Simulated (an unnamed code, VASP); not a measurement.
## One calculation of Bi, two programs

```xyz
2
Lattice="3.6747 0.0000 0.0000 -1.8373 3.1824 0.0000 0.0000 0.0000 6.0989" Properties=species:S:1:pos:R:3 pbc="T T T"
Bi    0.0000    2.1216    1.5247
Bi    1.8373    1.0608    4.5742
```

Alike in both runs: task single point; functional BLYP; k mesh 11 × 11 × 6; occupations fermi-dirac, width 0.1 eV; no spin polarisation.

|  | VASP | unnamed code |
| --- | --- | --- |
| version | VASP 6.6.1 | unnamed code |
| potentials or method | VASP PAW PBE potentials, release 64 (Bi_d) | plane waves (420 eV) with PAW, scalar-relativistic |
| plane-wave cutoff (eV) | 520 | 420 |
| valence electrons in the cell | 30 | 30 |

|  | VASP | unnamed code | unnamed code less VASP |
| --- | --- | --- | --- |
| pressure (GPa) | -1.4 | -1.5 | -0.04 |
| traceless stress, the component that is largest in VASP (GPa) | 0.38 | 0.39 | +0.012 |

VASP's potentials were made for PBE, not for BLYP.

Spin-orbit coupling is off throughout.
